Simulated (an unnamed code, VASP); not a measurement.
**One calculation of MgO, two programs**

```
Mg O
1.0
     0.00000    2.11002    2.11002
     2.11002    0.00000    2.11002
     2.11002    2.11002    0.00000
Mg O
1 1
Direct
  0.00000 0.00000 0.00000
  0.50000 0.50000 0.50000
```

Alike in both runs: task single point; functional PBEsol; k mesh 14 × 14 × 14; occupations gaussian, width 0.05 eV; no spin polarisation.

```csv
,VASP,unnamed code
version,VASP 6.6.1,unnamed code
potentials or method,"VASP PAW PBE potentials, release 64 (Mg, O)","scalar-relativistic, plane waves, PAW"
plane-wave cutoff (eV),600,420
valence electrons in the cell,8,16
```

```tsv
	VASP	unnamed code	unnamed code less VASP
gap on the k mesh at the Fermi level (eV)	4.58	4.58	-0.001
least direct gap on the mesh (eV)	4.58	4.58	-0.001
pressure (GPa)	-1.4	-0.7	+0.73
```

VASP's potentials were made for PBE, not for PBEsol. VASP's potentials hold 8 valence electrons a cell and the unnamed code's 16, so a difference there can come from the potentials and not from the codes.

How long it took:

|  | VASP | unnamed code |
| --- | --- | --- |
| wall time | not given | 0.58 s |
| run on | 1 core | 4 threads |
| processor | Intel Xeon 8259CL | Arm Neoverse V1 |
| launch command | `mpirun -np 1 vasp_std > vasp.out` | `dft run input.yaml --threads 4 --pin off --max-ram 7168MiB --backend cpu --events-out ev --progress --plain --runs-dir out` |

Each run was timed once on a host shared with other jobs, which can slow it. A run may also have computed things that aren't shown. The unnamed code was a development build. These times show the scale of the cost.
